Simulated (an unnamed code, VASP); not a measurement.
# Two plane-wave programs on AgCl

INCAR

```
  PREC = Accurate
  ENCUT = 520
  EDIFF = 1E-6
  ISMEAR = -1
  SIGMA = 0.02
  LREAL = False
  LASPH = True
  NELM = 100
  ALGO = Normal
  ISIF = 2
  LWAVE = False
  LCHARG = False
  GGA = PE
  IBRION = 2
  NSW = 80
  EDIFFG = -0.02
```

The input KPOINTS:

```
regular mesh
0
Gamma
  9 9 9
```

POSCAR

```
AgCl
1.0
    0.0000000000      2.7350000000      2.7350000000
    2.7350000000      0.0000000000      2.7350000000
    2.7350000000      2.7350000000      0.0000000000
Ag Cl
1 1
Direct
    0.0000000000      0.0000000000      0.0000000000
    0.5000000000      0.5000000000      0.5000000000
```

Input for the unnamed code:

```yaml
crystal:
  lattice:
    - [0.0, 2.735, 2.735]
    - [2.735, 0.0, 2.735]
    - [2.735, 2.735, 0.0]
  atoms:
    - { symbol: Ag, position: [0.0, 0.0, 0.0] }
    - { symbol: Cl, position: [0.5, 0.5, 0.5] }
kpoints:
  mp_grid: { grid: [9, 9, 9] }
scf:
  occupations: { method: fermi_dirac, width: 0.02 }
hamiltonian:
  xc: pbe
  pseudopotentials: { kind: paw }
output:
  forces: true
  stress: true
  populations: true
  efg:
    quadrupole_moments_barn: { Cl: -0.08112 }
    contact_densities: true
relax:
  f_tol: 0.02
  max_steps: 60
```

Alike in both runs: task relaxation of the atoms; functional PBE; k mesh 9 × 9 × 9; occupations fermi-dirac, width 0.02 eV; no spin polarisation.

|  | VASP | unnamed code |
| --- | --- | --- |
| version | VASP 6.6.1 | unnamed code |
| potentials or method | VASP PAW PBE potentials, release 64 (Ag, Cl) | plane-wave PAW, scalar-relativistic |
| plane-wave cutoff (eV) | 520 | 420 |
| valence electrons in the cell | 18 | 26 |

|  | VASP | unnamed code | unnamed code less VASP |
| --- | --- | --- | --- |
| gap on the k mesh at the Fermi level, each at its own relaxed structure (eV) | 0.95 | 0.95 | +0.003 |

VASP's potentials hold 18 valence electrons a cell and the unnamed code's 26, so a difference there can come from the potentials and not from the codes. The unnamed code's warnings: stress scf threshold loose.

Noted on VASP's run: the relaxation stopped at its first step, so nothing moved.

Time and hardware:

- unnamed code: 2.6 s of wall time on 1 thread of an Arm Neoverse V2, started by `dft run input.yaml --threads 1 --pin off --max-ram 3072MiB --backend cpu --events-out ev --progress --plain --runs-dir out`.

Each time is that of a single run on a shared host, so it is rough. The unnamed code's time covers its whole relaxation. The unnamed code was a development build. These times show the scale of the cost.
